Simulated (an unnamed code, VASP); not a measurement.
## MoS2: VASP beside the unnamed code

The input INCAR:

```
SYSTEM = MoS2
PREC = Accurate
ENCUT = 400
EDIFF = 1E-6
ISMEAR = 0
SIGMA = 0.04
LREAL = .False.
LASPH = .True.
NELM = 120
ALGO = Normal
ISIF = 2
LWAVE = .False.
LCHARG = .False.
LDIPOL = .True.
IDIPOL = 3
DIPOL = 0.5 0.5 0.365
GGA = PS
IVDW = 12
NBANDS = 20
GGA_COMPAT = .False.
NELMDL = -8
```

KPOINTS

```
regular mesh
0
Gamma
  12 12 1
  0 0 0
```

The input POSCAR:

```
MoS2
1.0
    3.1908418390      0.0000000000      0.0000000000
   -1.5954209195      2.7633500920      0.0000000000
    0.0000000000      0.0000000000     25.9200000000
S Mo
2 1
Direct
    0.6666666667      0.3333333333      0.3062155847
    0.6666666667      0.3333333333      0.4246467221
    0.3333333333      0.6666666667      0.3655599806
```

Input for the unnamed code:

```yaml
crystal:
  lattice:
    - [3.1908417827, 0.0, 0.0]
    - [-1.5954208914, 2.7633500433, 0.0]
    - [0.0, 0.0, 25.92]
  atoms:
    - { symbol: S, position: [0.6666666667, 0.3333333333, 0.3062156627] }
    - { symbol: Mo, position: [0.3333333333, 0.6666666667, 0.3655600615] }
    - { symbol: S, position: [0.6666666667, 0.3333333333, 0.4246468135] }
basis:
  ecutwfc: 420
kpoints:
  mp_grid: { grid: [12, 12, 1] }
hamiltonian:
  xc: pbesol
  dispersion: d3bj
  pseudopotentials: { kind: paw, paw: { folder: soft_1 } }
scf:
  occupations: { method: gaussian, width: 0.04 }
  n_extra_bands: 7
  max_iter: 160
output:
  forces: true
  eigenvalues: true
  write_density: true
  write_potential: true
  elf: true
  volumetric_format: npy
efield:
  axis: 3
  dipole_correction: true
```

Alike in both runs: task single point; functional PBEsol; dispersion D3(BJ); k mesh 12 × 12 × 1; occupations gaussian, width 0.04 eV; no spin polarisation.

```csv
,VASP,unnamed code
version,VASP 6.6.1,unnamed code
potentials or method,"VASP PAW PBE potentials, release 64 (S, Mo_sv), cutoff 400 eV","scalar-relativistic, plane waves, PAW"
valence electrons in the cell,26,26
```

```csv
,VASP,unnamed code,unnamed code less VASP
gap on the k mesh at the Fermi level (eV),1.45,1.44,-0.012
least direct gap on the mesh (eV),1.61,1.61,-0.004
rms of the force components (eV/Å),0.057,0.056,-0.0010
```

VASP's potentials were made for PBE, not for PBEsol, and the unnamed code warns of the same on its side.

Run times:

|  | VASP | unnamed code |
| --- | --- | --- |
| wall time | not given | 6.9 s |
| run on | 1 core | 2 threads |
| processor | Intel Xeon 8259CL | Arm Neoverse V1 |
| launch command | `mpirun -np 1 vasp_std > vasp.out` | `dft run input.yaml --threads 2 --pin off --max-ram 5120MiB --backend cpu --events-out ev --progress --plain --runs-dir out` |

Each time is that of a single run on a host shared with other jobs, which can slow it. A time includes anything else that the run computed. The unnamed code was a development build.
